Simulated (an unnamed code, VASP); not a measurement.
**GaP2: VASP beside the unnamed code**

File POSCAR:

```
GaP2
1.0
    4.9601514686      0.0000000000      0.0000000000
    0.0000000000      6.1256280153      0.0000000000
    0.0000000000      0.0000000000      3.6409147096
Ga P
2 4
Direct
    0.5000000000      0.0000000000      0.5000000000
    0.0000000000      0.5000000000      0.0000000000
    0.1657770388      0.1069170420      0.0000000000
    0.8342229612      0.8930829580      0.0000000000
    0.6657770388      0.3930829580      0.5000000000
    0.3342229612      0.6069170420      0.5000000000
```

INCAR.step1

```
SYSTEM = GaP2
  PREC = Accurate
  ENCUT = 520
  ISMEAR = 0
  SIGMA = 0.1
  LREAL = .False.
  LASPH = .True.
  NELM = 80
  NBANDS = 32
  GGA = PE
  ALGO = Normal
  EDIFF = 1E-4
  LWAVE = .True.
  LCHARG = .False.
```

INCAR.step2

```
SYSTEM = GaP2
  PREC = Accurate
  ENCUT = 520
  EDIFF = 1E-6
  ISMEAR = 0
  SIGMA = 0.1
  LREAL = .False.
  LASPH = .True.
  NELM = 80
  ALGO = Normal
  ISIF = 2
  LWAVE = .False.
  LCHARG = .False.
  METAGGA = R2SCAN
  LMIXTAU = .True.
  NBANDS = 32
  ISTART = 1
```

File KPOINTS:

```
Automatic mesh
0
Gamma
  6 6 8
  0 0 0
```

Input for the unnamed code:

```yaml
crystal:
  lattice:
    - [4.9601514686, 0.0, 0.0]
    - [0.0, 6.1256280153, 0.0]
    - [0.0, 0.0, 3.6409147096]
  atoms:
    - { symbol: Ga, position: [0.5, 0.0, 0.5] }
    - { symbol: Ga, position: [0.0, 0.5, 0.0] }
    - { symbol: P, position: [0.1657770388, 0.106917042, 0.0] }
    - { symbol: P, position: [0.8342229612, 0.893082958, 0.0] }
    - { symbol: P, position: [0.6657770388, 0.393082958, 0.5] }
    - { symbol: P, position: [0.3342229612, 0.606917042, 0.5] }
basis:
  ecutwfc: 500
kpoints:
  mp_grid: { grid: [6, 6, 8] }
  band_path:
    path:
      - [[0.0, 0.0, 0.0], [0.5, 0.0, 0.0], [0.5, 0.5, 0.0], [0.0, 0.5, 0.0], [0.0, 0.0, 0.0], [0.0, 0.0, 0.5], [0.5, 0.0, 0.5], [0.5, 0.5, 0.5], [0.0, 0.5, 0.5], [0.0, 0.0, 0.5]]
      - [[0.5, 0.0, 0.0], [0.5, 0.0, 0.5]]
      - [[0.0, 0.5, 0.0], [0.0, 0.5, 0.5]]
      - [[0.5, 0.5, 0.0], [0.5, 0.5, 0.5]]
    npoints: 14
hamiltonian:
  xc: r2scan
scf:
  occupations: { method: gaussian, width: 0.1 }
  n_extra_bands: 15
output:
  forces: true
  stress: true
  eigenvalues: true
  populations: true
  dos: { projected: true, de: 0.02, nscf_kmesh: { grid: [8, 8, 10] } }
  bader: true
  write_density: true
  write_potential: true
  elf: true
  volumetric_format: npy
```

Alike in both runs: task single point; functional r2SCAN; k mesh 6 × 6 × 8; occupations gaussian, width 0.1 eV; no spin polarisation.

|  | VASP | unnamed code |
| --- | --- | --- |
| version | VASP 6.6.1 | unnamed code |
| potentials or method | VASP PAW PBE potentials, release 64 (Ga_d, P) | scalar-relativistic, plane waves, PAW |
| plane-wave cutoff (eV) | 520 | 500 |
| valence electrons in the cell | 46 | 46 |

|  | VASP | unnamed code | unnamed code less VASP |
| --- | --- | --- | --- |
| gap on the k mesh at the Fermi level (eV) | none | none | - |
| pressure (GPa) | -2.3 | -2.0 | +0.30 |
| traceless stress, the component that is largest in VASP (GPa) | 0.73 | 0.49 | -0.237 |
| rms of the force components (eV/Å) | 0.122 | 0.079 | -0.0438 |

VASP's potentials were made for PBE, not for r2SCAN. Atom by atom the forces differ by 0.044 eV/Å (rms over components). A gap of «none» marks a metal or a gap that the smearing closes.

Time and hardware:

- unnamed code: 104 s of wall time on 1 thread of an Intel Xeon 6975P-C (Granite Rapids), started by `dft run input.yaml --threads 1 --pin off --max-ram 2560MiB --backend cpu --events-out ev --progress --plain --runs-dir out`.

Each time is that of a single run on a shared host, so it is rough. A run may also have computed things that aren't shown. The unnamed code was a development build. These times show the scale of the cost.
